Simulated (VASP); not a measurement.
Write the native input for VASP 6.6.1 that does the following.

| Quantity | Value |
| --- | --- |
| Task | single point |
| Functional | PBE0 |
| Potentials or basis | VASP PAW PBE potentials, release 64 (Hf_pv, Ge_d, O) |
| Cutoff | 520 eV |
| k mesh | 1 × 1 × 1 |
| Occupations | fermi-dirac, width 0.01 eV |
| Spin | no spin polarisation |
| Dipole correction | no |
| Grid for exact exchange (PRECFOCK) | Fast |
| Further INCAR settings | ALGO = Normal; EDIFF = 1e-06; NBANDS = 104 |
| Share of exact exchange | 0.25 |

Hf7GeO15 (a cell with a defect):

```
Hf Ge O
1.0
    -0.89291    5.21249    5.27760
     4.26871    0.00000    5.27256
     5.16162    5.21249   -0.00503
Hf Ge O
7 1 15
Direct
  0.43936 0.26313 0.02493
  0.96386 0.75043 0.50573
  0.01698 0.77454 0.94390
  0.51922 0.29305 0.42896
  0.06582 0.21155 0.48736
  0.55176 0.73203 0.00560
  0.98504 0.22130 0.04829
  0.53464 0.66755 0.56351
  0.11556 0.85018 0.61709
  0.65073 0.33926 0.10394
  0.09065 0.41244 0.13450
  0.82546 0.51053 0.55276
  0.34901 0.64206 0.94134
  0.85420 0.14581 0.40397
  0.38682 0.13031 0.35392
  0.87890 0.59626 0.85540
  0.29857 0.02472 0.06337
  0.06878 0.12299 0.79440
  0.55829 0.62031 0.30453
  0.21706 0.50312 0.43532
  0.69637 0.97678 0.94486
  0.46733 0.37839 0.69484
  0.94234 0.88246 0.19786
```

The input as run:

POSCAR

```
Hf7GeO15
1.0
   -0.8929106200      5.2124939800      5.2775973300
    4.2687115500      0.0000000000      5.2725637200
    5.1616221700      5.2124939800     -0.0050336100
Hf Ge O
7 1 15
Direct
    0.4393577800      0.2631256000      0.0249333900
    0.9638556100      0.7504263900      0.5057322400
    0.0169776300      0.7745372600      0.9438953300
    0.5192240300      0.2930498500      0.4289599800
    0.0658171500      0.2115499300      0.4873618400
    0.5517576000      0.7320323500      1.0056049700
    0.9850384300      0.2213048400      0.0482916700
    0.5346393300      0.6675516200      0.5635148600
    0.1155622700      0.8501825100      0.6170853400
    0.6507285700      0.3392602700      0.1039411100
    0.0906507100      0.4124381000      0.1344991800
    0.8254607400      0.5105298700      0.5527638100
    0.3490052900      0.6420625300      0.9413390500
    0.8541983800      0.1458051800      0.4039738000
    0.3868225100      0.1303105100      0.3539200400
    0.8788987900      0.5962583700      0.8553973500
    0.2985658000      0.0247179100      0.0633724500
    0.0687786500      0.1229924200      0.7943986700
    0.5582925900      0.6203148100      0.3045319200
    0.2170646600      0.5031186900      0.4353170900
    0.6963736300      0.9767815400      0.9448641300
    0.4673287600      0.3783921300      0.6948355400
    0.9423400300      0.8824633700      0.1978595800
```

INCAR.step1

```
PREC = Accurate
ENCUT = 520
EDIFF = 1E-5
ISMEAR = -1
SIGMA = 0.01
LREAL = False
LASPH = True
NELM = 120
ALGO = Normal
ISIF = 2
LWAVE = True
LCHARG = False
NBANDS = 104
GGA = PE
GGA_COMPAT = False
```

INCAR.step2

```
PREC = Accurate
ENCUT = 520
EDIFF = 1E-6
ISMEAR = -1
SIGMA = 0.01
LREAL = False
LASPH = True
NELM = 120
ALGO = Normal
ISIF = 2
LWAVE = False
LCHARG = False
GGA = PE
LHFCALC = True
AEXX = 0.25
PRECFOCK = Fast
NBANDS = 104
ISTART = 1
GGA_COMPAT = False
```

KPOINTS

```
Automatic mesh
0
Gamma
  1 1 1
```

Potentials or basis: VASP PAW PBE potentials, release 64 (Hf_pv, Ge_d, O).

Command:

```console
$ cat potpaw_PBE.64/Hf_pv/POTCAR potpaw_PBE.64/Ge_d/POTCAR potpaw_PBE.64/O/POTCAR > POTCAR
$ cp INCAR.step1 INCAR
$ mpirun -np 1 vasp_gam > vasp.out
$ cp INCAR.step2 INCAR
$ mpirun -np 1 vasp_gam > vasp.out
```

Results of the run:

* Pressure: -8.5 GPa
* Largest force: 0.610 eV/Å

Caveat: the k points lie up to 1.11 Å⁻¹ apart, too coarse for converged energies, forces and pressures; the PAW data sets were made with another functional, which shifts forces and pressure a little.

Wall time 3.1 min on 1 thread of Intel(R) Xeon(R) Platinum 8375C CPU @ 2.90GHz (Ice Lake), with other jobs on the host, peak memory 0.45 GiB.
